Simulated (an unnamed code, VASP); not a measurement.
## Li5NbO5: VASP beside the unnamed code

File POSCAR:

```
Li5NbO5
1.0
    2.8764760000     -4.6973190000      0.0000000000
    2.8764760000      4.6973190000      0.0000000000
   -2.2819990000      0.0000000000      8.8009800000
Li Nb O
10 2 10
Direct
    0.0414440000      0.6957800000      0.4387480000
    0.7766730000      0.5448810000      0.0422690000
    0.3279820000      0.6720180000      0.2500000000
    0.6957800000      0.0414440000      0.9387480000
    0.5448810000      0.7766730000      0.5422690000
    0.4551190000      0.2233270000      0.4577310000
    0.3042200000      0.9585560000      0.0612520000
    0.6720180000      0.3279820000      0.7500000000
    0.2233270000      0.4551190000      0.9577310000
    0.9585560000      0.3042200000      0.5612520000
    0.9121660000      0.0878340000      0.2500000000
    0.0878340000      0.9121660000      0.7500000000
    0.9837600000      0.3261710000      0.1054870000
    0.2032620000      0.4291820000      0.4113770000
    0.3261710000      0.9837600000      0.6054870000
    0.4291820000      0.2032620000      0.9113770000
    0.1136610000      0.8863390000      0.2500000000
    0.8863390000      0.1136610000      0.7500000000
    0.5708180000      0.7967380000      0.0886230000
    0.6738290000      0.0162400000      0.3945130000
    0.7967380000      0.5708180000      0.5886230000
    0.0162400000      0.6738290000      0.8945130000
```

INCAR.step1

```
SYSTEM = Li5NbO5
  PREC = Accurate
  ENCUT = 520
  ISMEAR = -1
  SIGMA = 0.02
  LREAL = Auto
  LASPH = .TRUE.
  NELM = 100
  NBANDS = 75
  GGA = PE
  ALGO = Normal
  EDIFF = 1E-4
  LWAVE = .TRUE.
  LCHARG = .FALSE.
```

INCAR.step2

```
SYSTEM = Li5NbO5
  PREC = Accurate
  ENCUT = 520
  EDIFF = 1E-8
  ISMEAR = -1
  SIGMA = 0.02
  LREAL = Auto
  LASPH = .TRUE.
  NELM = 100
  ALGO = Normal
  ISIF = 2
  LWAVE = .FALSE.
  LCHARG = .FALSE.
  METAGGA = R2SCAN
  LMIXTAU = .TRUE.
  LEFG = .TRUE.
  NBANDS = 75
  ISTART = 1
```

KPOINTS

```
regular mesh
0
G
  4 4 3
  0 0 0
```

Input for the unnamed code:

```yaml
crystal:
  lattice:
    - [2.876476, -4.697319, 0.0]
    - [2.876476, 4.697319, 0.0]
    - [-2.281999, 0.0, 8.80098]
  atoms:
    - { symbol: Li, position: [0.041444, 0.69578, 0.438748] }
    - { symbol: Li, position: [0.776673, 0.544881, 0.042269] }
    - { symbol: Li, position: [0.327982, 0.672018, 0.25] }
    - { symbol: Li, position: [0.69578, 0.041444, 0.938748] }
    - { symbol: Li, position: [0.544881, 0.776673, 0.542269] }
    - { symbol: Li, position: [0.455119, 0.223327, 0.457731] }
    - { symbol: Li, position: [0.30422, 0.958556, 0.061252] }
    - { symbol: Li, position: [0.672018, 0.327982, 0.75] }
    - { symbol: Li, position: [0.223327, 0.455119, 0.957731] }
    - { symbol: Li, position: [0.958556, 0.30422, 0.561252] }
    - { symbol: Nb, position: [0.912166, 0.087834, 0.25] }
    - { symbol: Nb, position: [0.087834, 0.912166, 0.75] }
    - { symbol: O, position: [0.98376, 0.326171, 0.105487] }
    - { symbol: O, position: [0.203262, 0.429182, 0.411377] }
    - { symbol: O, position: [0.326171, 0.98376, 0.605487] }
    - { symbol: O, position: [0.429182, 0.203262, 0.911377] }
    - { symbol: O, position: [0.113661, 0.886339, 0.25] }
    - { symbol: O, position: [0.886339, 0.113661, 0.75] }
    - { symbol: O, position: [0.570818, 0.796738, 0.088623] }
    - { symbol: O, position: [0.673829, 0.01624, 0.394513] }
    - { symbol: O, position: [0.796738, 0.570818, 0.588623] }
    - { symbol: O, position: [0.01624, 0.673829, 0.894513] }
kpoints:
  mp_grid: { grid: [4, 4, 3] }
scf:
  occupations: { method: fermi_dirac, width: 0.02 }
hamiltonian:
  xc: r2scan
  pseudopotentials: { kind: paw }
output:
  forces: true
  stress: true
  populations: true
  efg:
    quadrupole_moments_barn: { Li: -0.0401, Nb: -0.32, O: -0.02558 }
    contact_densities: true
```

Alike in both runs: task electric field gradients; functional r2SCAN; k mesh 4 × 4 × 3; occupations fermi-dirac, width 0.02 eV; no spin polarisation.

|  | VASP | unnamed code |
| --- | --- | --- |
| version | VASP 6.6.1 | unnamed code |
| potentials or method | VASP PAW PBE potentials, release 64 (Li_sv, Nb_sv, O) | plane-wave PAW, scalar-relativistic |
| plane-wave cutoff (eV) | 520 | 500 |
| valence electrons in the cell | 116 | 116 |

VASP gave:

- gap on the k mesh at the Fermi level (eV): 4.35
- rms of the force components (eV/Å): 0.289
- size of Vzz on the site where it differs most (V/Å²): 4.8

Estimate the unnamed code's values.

gap on the k mesh at the Fermi level (eV): 4.31; rms of the force components (eV/Å): 0.299; size of Vzz on the site where it differs most (V/Å²): 6.6.

VASP's potentials were made for PBE, not for r2SCAN. Atom by atom the forces differ by 0.019 eV/Å (rms over components).

Noted on VASP's run: the cutoff is short for stress, so the pressure is rough.

Cost of the runs:

|  | VASP | unnamed code |
| --- | --- | --- |
| wall time | not given | 40 s |
| run on | 1 core | 1 thread |
| processor | AMD EPYC 9R45 (Zen 5) | Intel Xeon Platinum 8488C (Sapphire Rapids) |
| launch command | `mpirun -np 1 vasp_std > vasp.out` | `dft run input.yaml --threads 1 --pin off --max-ram 2560MiB --backend cpu --events-out ev --progress --plain --runs-dir out` |

Each time is that of a single run on a shared host, so it is rough. A time includes anything else that the run computed. The unnamed code was a development build.
